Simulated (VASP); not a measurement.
Hg, 1 atom in the cell. It takes space group Pm-3m (No. 221, cubic). Conventional cell: a = 4.758 Å, b = 4.758 Å, c = 4.758 Å, α = 90.00°, β = 90.00°, γ = 90.00°. 

- Program: VASP 6.6.1
- Task: single point
- Functional: BLYP
- Potentials or basis: VASP PAW PBE potentials, release 64 (Hg)
- Cutoff: 500 eV
- k mesh: 8 × 8 × 8
- Occupations: fermi-dirac, width 0.1 eV
- Spin: no spin polarisation
- Dipole correction: no
- Further INCAR settings: ALGO = Normal; EDIFF = 1e-06; NBANDS = 12

Potentials or basis: VASP PAW PBE potentials, release 64 (Hg).

Launch:

```sh
$ cat potpaw_PBE.64/Hg/POTCAR > POTCAR
$ mpirun -np 1 vasp_std > vasp.out
```

Hardware: 1 thread of Intel(R) Xeon(R) Processor (Emerald Rapids), on a shared host.

Estimate the wall time of this run.

It took 29 s on 1 thread of Intel(R) Xeon(R) Processor (Emerald Rapids) (shared host), peak memory 0.22 GiB. Counts: scf iterations 11, k points 35.
